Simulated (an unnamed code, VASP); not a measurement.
## Two plane-wave programs on Re2Sb

```
CELL_PARAMETERS angstrom
4.38178 0.00000 0.00000
-2.19089 3.79473 0.00000
0.00000 0.00000 3.30551
ATOMIC_POSITIONS crystal
Re 0.33333 0.66667 0.50000
Re 0.66667 0.33333 0.50000
Sb 0.00000 0.00000 0.00000
```

Alike in both runs: functional PBE; k mesh 12 × 12 × 14; occupations gaussian, width 0.1 eV; no spin polarisation.

The unnamed code relaxed the structure, and its values are those at the end. VASP's run is a single point on that final structure, the one shown.

```csv
,VASP,unnamed code
version,VASP 6.6.1,unnamed code
potentials or method,"VASP PAW PBE potentials, release 64 (Re, Sb)","scalar-relativistic, plane waves, PAW"
plane-wave cutoff (eV),520,420
valence electrons in the cell,19,45
```

|  | VASP | unnamed code | unnamed code less VASP |
| --- | --- | --- | --- |
| gap on the k mesh at the Fermi level (eV) | none | none | - |
| pressure (GPa) | -0.5 | 0.0 | +0.49 |

A gap of «none» marks a metal or a gap that the smearing closes. With one functional, cell and mesh, what is left measures potentials, basis and numerics. VASP's potentials hold 19 valence electrons a cell and the unnamed code's 45, so a difference there can come from the potentials and not from the codes.

Spin-orbit coupling is off throughout.

Run times:

- unnamed code: 90 s of wall time on 1 thread of an Arm Neoverse N1, started by `dft run input.yaml --threads 1 --pin off --max-ram 2560MiB --backend cpu --events-out ev --progress --plain --runs-dir out`.

Each run was timed once on a host shared with other jobs, which can slow it. The unnamed code's time covers its whole relaxation, of 4 steps. The unnamed code was a development build.
